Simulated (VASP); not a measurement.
A run of VASP 6.6.1 is set up as follows.

INCAR

```
ALGO     = Normal         # electronic algorithm
EDIFF    = 1E-8           # SCF threshold, eV
ENCUT    = 520            # plane-wave cutoff, eV
GGA      = PE             # functional
GGA_COMPAT= False        
ISIF     = 2              # what is computed and relaxed
ISMEAR   = -1             # smearing method
LASPH    = True           # aspherical terms in the spheres
LCHARG   = False          # write CHGCAR
LEFG     = True         
LMAXMIX  = 4              # l up to which the mixer works
LNONCOLLINEAR= True           # non-collinear magnetism
LORBIT   = 11             # projections on sites
LORBMOM  = True         
LREAL    = False          # projectors in reciprocal space
LSORBIT  = True           # spin-orbit coupling
LWAVE    = False          # write WAVECAR
MAGMOM   = 0 0 1.5        # initial moments
NBANDS   = 21             # bands
NELM     = 150            # most SCF steps
PREC     = Accurate       # precision mode
SIGMA    = 0.05           # smearing width, eV
```

The input KPOINTS:

```
k-points
0
Gamma
  16 16 16
```

The input POSCAR:

```
Ni
1.0
    2.3292659376      0.0000000000      0.0000000000
    0.0000000000      2.3292659376      0.0000000000
    0.0000000000      0.0000000000      2.3292659376
Ni
1
Direct
    0.0000000000      0.0000000000      0.0000000000
```

Potentials or basis: VASP PAW PBE potentials, release 64 (Ni).

Launch:

```sh
$ cat potpaw_PBE.64/Ni/POTCAR > POTCAR
$ mpirun -np 1 vasp_ncl > vasp.out
```

Q: What does it give for the pressure?

A: -0.1 GPa.

Q: What does it give for the net moment?

A: 0.54 μB per cell.

Moments on the atoms (μB; x, y, z):
```
Ni  0.00 0.00 0.54
```

Caveat: without QUAD_EFG the Cq values of the log hold for a quadrupole moment of 1 mb, not for the nuclei.

Cost: the VASP run behind this took 5.6 min on one MPI rank of Intel Xeon Platinum 8488C (Sapphire Rapids). The host was shared, so the time is rough.
